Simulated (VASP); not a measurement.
# SmH3 (P4/mmm) in VASP: single point with PBE

Aim: the single point of SmH3 with PBE.

Program: VASP 6.6.1. These are calculated values, not measurements. Logs are shortened: lines on timing, memory, paths and dates and some standing lists are left out, and cuts for length are marked.

## (1) The cell of the first run

It takes space group P4/mmm (No. 123, tetragonal). The conventional cell has a = 4.208 Å, b = 4.208 Å, c = 2.957 Å, α = 90.00°, β = 90.00°, γ = 90.00°. Within 3.4 Å of Sm (site symmetry 4/mmm) lie 12 H at 2.57 to 2.98 Å and 2 Sm at 2.96 Å. Within 3.4 Å of H (site symmetry 4/mmm) lie 10 H at 2.57 to 2.96 Å and 4 Sm at 2.98 Å. H (site symmetry mmm) has 4 Sm at 2.57 Å and 10 H at 2.57 to 2.98 Å within 3.4 Å.

## (2) Single point, PBE

INCAR

```
PREC = Accurate
ENCUT = 600
EDIFF = 1E-6
ISMEAR = 0
SIGMA = 0.1
LREAL = F
LASPH = T
NELM = 200
ALGO = Normal
ISIF = 2
LWAVE = F
LCHARG = F
GGA = PE
NBANDS = 18
GGA_COMPAT = F
LMAXMIX = 6
```

KPOINTS

```
Automatic mesh
0
Gamma
  4 4 6
```

POSCAR

```
SmH3
1.0
    4.2077903500      0.0000000000      0.0000000000
    0.0000000000      4.2077903500      0.0000000000
    0.0000000000      0.0000000000      2.9571654100
Sm H
1 3
Direct
    0.0000000000      0.0000000000      0.0000000000
    0.5000000000      0.5000000000      0.0000000000
    0.5000000000      0.0000000000      0.5000000000
    0.0000000000      0.5000000000      0.5000000000
```

Potentials or basis: VASP PAW PBE potentials, release 64 (Sm, H).

Command:

```console
> cat potpaw_PBE.64/Sm/POTCAR potpaw_PBE.64/H/POTCAR > POTCAR
> mpirun -np 1 vasp_std > vasp.out
```

OUTCAR:

```text
PREC = Accurate
   ENCUT = 600
   EDIFF = 1E-6
   ISMEAR = 0
   LREAL = F
   LASPH = T
   NELM = 200
   ISIF = 2
   GGA = PE

 ion  position               nearest neighbor table
   1  0.000  0.000  0.000-
   2  0.500  0.500  0.000-
   3  0.500  0.000  0.500-
   4  0.000  0.500  0.500-

  LATTYP: Found a simple tetragonal cell.
 ALAT       =     4.2077903500
 C/A-ratio  =     0.7027834478

  Lattice vectors:

 A1 = (   4.2077903500,   0.0000000000,   0.0000000000)
 A2 = (   0.0000000000,   4.2077903500,   0.0000000000)
 A3 = (   0.0000000000,   0.0000000000,   2.9571654100)

Analysis of symmetry for initial positions (statically):
=====================================================================
 Subroutine PRICEL returns:
 Original cell was already a primitive cell.

 Routine SETGRP: Setting up the symmetry group for a
 simple tetragonal supercell.

 Subroutine GETGRP returns: Found 16 space group operations
 (whereof 16 operations were pure point group operations)
 out of a pool of 16 trial point group operations.

The static configuration has the point symmetry D_4h.

Analysis of symmetry for dynamics (positions and initial velocities):
=====================================================================
 Subroutine PRICEL returns:
 Original cell was already a primitive cell.

 Routine SETGRP: Setting up the symmetry group for a
 simple tetragonal supercell.

 Subroutine GETGRP returns: Found 16 space group operations
 (whereof 16 operations were pure point group operations)
 out of a pool of 16 trial point group operations.

The dynamic configuration has the point symmetry D_4h.

 Subroutine INISYM returns: Found 16 space group operations
 (whereof 16 operations are pure point group operations),
 and found     1 'primitive' translations

----------------------------------------------------------------------------------------

                                     Primitive cell

  volume of cell :      52.3581

  direct lattice vectors                    reciprocal lattice vectors
     4.207790350  0.000000000  0.000000000     0.237654426  0.000000000  0.000000000
     0.000000000  4.207790350  0.000000000     0.000000000  0.237654426  0.000000000
     0.000000000  0.000000000  2.957165410     0.000000000  0.000000000  0.338161672

  length of vectors
     4.207790350  4.207790350  2.957165410     0.237654426  0.237654426  0.338161672

  position of ions in fractional coordinates (direct lattice)
     0.000000000  0.000000000  0.000000000
     0.500000000  0.500000000  0.000000000
     0.500000000  0.000000000  0.500000000
     0.000000000  0.500000000  0.500000000

  ion indices of the primitive-cell ions
   primitive index   ion index
                 1           1
                 2           2
                 3           3
                 4           4

----------------------------------------------------------------------------------------

 KPOINTS: Automatic mesh

Automatic generation of k-mesh.
 Grid dimensions read from file:
 generate k-points for:    4    4    6

 Generating k-lattice:

  Cartesian coordinates                     Fractional coordinates (reciprocal lattice)
     0.059413606  0.000000000  0.000000000     0.250000000  0.000000000  0.000000000
     0.000000000  0.059413606  0.000000000     0.000000000  0.250000000  0.000000000
     0.000000000  0.000000000  0.056360279     0.000000000  0.000000000  0.166666667

  Length of vectors
     0.059413606  0.059413606  0.056360279

  Shift w.r.t. Gamma in fractional coordinates (k-lattice)
     0.000000000  0.000000000  0.000000000

 Subroutine IBZKPT returns following result:
 ===========================================

 Found     24 irreducible k-points:

 Following reciprocal coordinates:
            Coordinates               Weight
  0.000000  0.000000  0.000000      1.000000
  0.250000  0.000000  0.000000      4.000000
  0.500000  0.000000  0.000000      2.000000
  0.250000  0.250000  0.000000      4.000000
  0.500000  0.250000  0.000000      4.000000
  0.500000  0.500000  0.000000      1.000000
[... 16 lines left out ...]
  0.500000  0.250000  0.500000      4.000000
  0.500000  0.500000  0.500000      1.000000
   k-points           NKPTS =     24   k-points in BZ     NKDIM =     24   number of bands    NBANDS=     18
   number of dos      NEDOS =    301   number of ions     NIONS =      4
   total plane-waves  NPLWV =  31104
   dimension x,y,z NGX =    36 NGY =   36 NGZ =   24
   dimension x,y,z NGXF=    72 NGYF=   72 NGZF=   48
   ions per type =               1   3
   NGX,Y,Z   is equivalent  to a cutoff of  14.22, 14.22, 13.49 a.u.
   NGXF,Y,Z  is equivalent  to a cutoff of  28.45, 28.45, 26.98 a.u.
 SYSTEM =  unknown system
   PREC   = accura    normal or accurate (medium, high low for compatibility)
   ISTART =      0    job   : 0-new  1-cont  2-samecut
   ICHARG =      2    charge: 1-file 2-atom 10-const
   ISPIN  =      1    spin polarized calculation?
   LNONCOLLINEAR =      F non collinear calculations
   LSORBIT =      F    spin-orbit coupling
   LASPH  =      T    aspherical Exc in radial PAW
   ENCUT  =  600.0 eV  44.10 Ry    6.64 a.u.   8.40  8.40  5.91*2*pi/ulx,y,z
   NELM   =    200;   NELMIN=  2; NELMDL= -5     # of ELM steps
   EDIFF  = 0.1E-05   stopping-criterion for ELM
   LREAL  =      F    real-space projection
   EDIFFG = 0.1E-04   stopping-criterion for IOM
   NSW    =      0    number of steps for IOM
   IBRION =     -1    ionic relax: 0-MD 1-quasi-New 2-CG
   NFREE  =      0    steps in history (QN), initial steepest desc. (CG)
   ISIF   =      2    stress and relaxation
   ISYM   =      2    0-nonsym 1-usesym 2-fastsym
   POTIM  = 0.5000    time-step for ionic-motion
   TEBEG  =    0.0;   TEEND  =   0.0 temperature during run
   PSTRESS=    0.0 pullay stress
   NELECT =      19.0000    total number of electrons
   NUPDOWN=      -1.0000    fix difference up-down
   EMIN   =  10.00;   EMAX   =-10.00  energy-range for DOS
   EFERMI =   0.00;   METHOD = LEGACY
   ISMEAR =     0;   SIGMA  =   0.10  broadening in eV -4-tet -1-fermi 0-gaus
   EFERMI_NEDOS =   21; number of points for ismear=-14 and -15
   IALGO  =     38    algorithm
   IMIX   =      4    mixing-type and parameters
     AMIX     =   0.40;   BMIX     =  1.00
     AMIX_MAG =   1.60;   BMIX_MAG =  1.00
  volume/ion in A,a.u.               =      13.09        88.33
  Fermi-wavevector in a.u.,A,eV,Ry     =   1.167700  2.206634 18.551873  1.363524
  Thomas-Fermi vector in A             =   2.304197
   LORBIT       =      0    0 simple, 1 ext, 2 COOP (PROOUT), +10 PAW based schemes
   GGA     = PE    functional components
   LHFCALC =     F    Hartree Fock is set to
   AEXX    =    0.0000 exact exchange contribution
   IVDW    =     0    specifies the selected vdW correction
   LEPSILON=     F    determine dielectric tensor
   LRPA    =     F    only Hartree local field effects (RPA)
 non-spin polarized calculation
 Gauss-broadening in eV      SIGMA  =   0.10
  energy-cutoff  :      600.00
  volume of cell :       52.36
 maximum number of plane-waves:      1768
 NGX is ok and might be reduce to    36
   NGX = 17   NGY = 17   NGZ = 11

 number of electron      18.9999994 magnetization

 Free energy of the ion-electron system (eV)
  ---------------------------------------------------
  ext. energy  EPLUGINS =         0.00000000
  ---------------------------------------------------
  free energy    TOTEN  =       -14.09497854 eV

  energy without entropy =      -13.93641166  energy(sigma->0) =      -14.01569510

 E-fermi :   0.5264     XC(G=0):  -9.1949

 val. band max:        0.5238905593   @ k =   0.2500   0.2500   0.5000
 cond. band min:       0.5283639974   @ k =   0.5000   0.0000   0.1667
 fundamental gap:      0.0044734381
 Fermi energy:         0.5263654161

 k-point     1 :       0.0000    0.0000    0.0000
  band No.  band energies     occupation
      1     -39.1125      2.00000
      2     -18.6177      2.00000
      3     -18.6177      2.00000
      4     -17.5807      2.00000
      5      -5.2206      2.00000
      6      -2.3473      2.00000
[... 10 lines left out ...]
     17       7.0703      0.00000
     18       7.0703      0.00000

 k-point     2 :       0.2500    0.0000    0.0000
  band No.  band energies     occupation
      1     -39.1099      2.00000
      2     -18.7042      2.00000
      3     -18.6120      2.00000
      4     -17.5776      2.00000
      5      -4.6160      2.00000
      6      -2.3141      2.00000
[... 10 lines left out ...]
     17       6.2814      0.00000
     18       7.3502      0.00000

 k-point     3 :       0.5000    0.0000    0.0000
  band No.  band energies     occupation
      1     -39.1072      2.00000
      2     -18.7884      2.00000
      3     -18.6062      2.00000
      4     -17.5744      2.00000
      5      -3.4653      2.00000
      6      -3.0105      2.00000
[... 10 lines left out ...]
     17       5.2802      0.00000
     18       7.0073      0.00000

 k-point     4 :       0.2500    0.2500    0.0000
  band No.  band energies     occupation
      1     -39.1072      2.00000
      2     -18.6989      2.00000
      3     -18.6943      2.00000
      4     -17.5744      2.00000
      5      -4.0310      2.00000
      6      -2.0445      2.00000
[... 375 lines left out ...]
      4     -18.3187      2.00000
      5      -2.3253      2.00000
      6      -1.8242      2.00000
[... 10 lines left out ...]
     17       4.4481      0.00000
     18       4.9412      0.00000

 k-point    23 :       0.5000    0.2500    0.5000
  band No.  band energies     occupation
      1     -38.7825      2.00000
      2     -20.0789      2.00000
      3     -18.3734      2.00000
      4     -18.3145      2.00000
      5      -2.7131      2.00000
      6      -1.9696      2.00000
[... 10 lines left out ...]
     17       5.5821      0.00000
     18       7.0063      0.00000

 k-point    24 :       0.5000    0.5000    0.5000
  band No.  band energies     occupation
      1     -38.7804      2.00000
      2     -20.0653      2.00000
      3     -18.3667      2.00000
      4     -18.3667      2.00000
      5      -2.5956      2.00000
      6      -2.5956      2.00000
[... 10 lines left out ...]
     17       7.0815      0.00000
     18       7.0863      0.00000

------------------------ aborting loop because EDIFF is reached ----------------------------------------

  FORCE on cell =-STRESS in cart. coord.  units (eV):
  Direction    XX          YY          ZZ          XY          YZ          ZX
  --------------------------------------------------------------------------------------
  -------------------------------------------------------------------------------------
  Total       -6.6843382     -6.6843382      1.1785639      0.0000000      0.0000000      0.0000000
  in kB     -204.5432689   -204.5432689     36.0645004      0.0000000      0.0000000      0.0000000
  external PRESSURE =    -124.3406791 kB  Pullay stress =       0.0000000 kB

 VOLUME and BASIS-vectors are now :
 -----------------------------------------------------------------------------
  energy-cutoff  :      600.00
  volume of cell :       52.36
      direct lattice vectors                 reciprocal lattice vectors
     4.207790350  0.000000000  0.000000000     0.237654426  0.000000000  0.000000000
     0.000000000  4.207790350  0.000000000     0.000000000  0.237654426  0.000000000
     0.000000000  0.000000000  2.957165410     0.000000000  0.000000000  0.338161672

 POSITION                                       TOTAL-FORCE (eV/Angst)
 -----------------------------------------------------------------------------------
      0.00000      0.00000      0.00000         0.000000      0.000000      0.000000
      2.10390      2.10390      0.00000         0.000000      0.000000      0.000000
      2.10390      0.00000      1.47858         0.000000      0.000000      0.000000
      0.00000      2.10390      1.47858         0.000000      0.000000      0.000000
 -----------------------------------------------------------------------------------
    total drift:                                0.000000     -0.000000      0.000000

  FREE ENERGIE OF THE ION-ELECTRON SYSTEM (eV)
  ---------------------------------------------------
  free  energy   TOTEN  =       -14.0949785422 eV

  energy  without entropy=      -13.9364116572  energy(sigma->0) =      -14.01569510
```

It took 43 s on 1 thread of Intel Xeon Platinum 8488C (Sapphire Rapids), shared host; peak memory 0.2 GiB.

What came out:

* Free energy: -14.0950 eV
* Pressure: -12.4 GPa

Levels at points of the mesh, in eV from the Fermi level:
```csv
k point,band 7,band 8,band 9,band 10,band 11,band 12
"(0.00, 0.00, 0.00)",-0.49,-0.18,-0.18,0.03,0.03,0.06
"(0.50, 0.00, 0.00)",-0.44,-0.18,-0.17,0.06,0.08,0.19
"(0.50, 0.50, 0.00)",-2.24,-0.25,-0.18,-0.18,0.05,0.17
"(0.00, 0.00, 0.50)",-1.13,-0.10,0.04,0.04,0.17,0.28
"(0.50, 0.00, 0.50)",-0.55,-0.12,0.01,0.02,0.07,0.29
"(0.50, 0.50, 0.50)",-0.87,-0.18,-0.04,0.01,0.01,0.18
```

Caveat: the k points lie up to 0.37 Å⁻¹ apart; spin-orbit coupling is left out, which moves the levels of the heavy elements; without U or exact exchange the f levels are misplaced, which can close gaps and shift moments and volumes. Spin polarisation is off, so any magnetic state and its effect on volume and gap are missing.
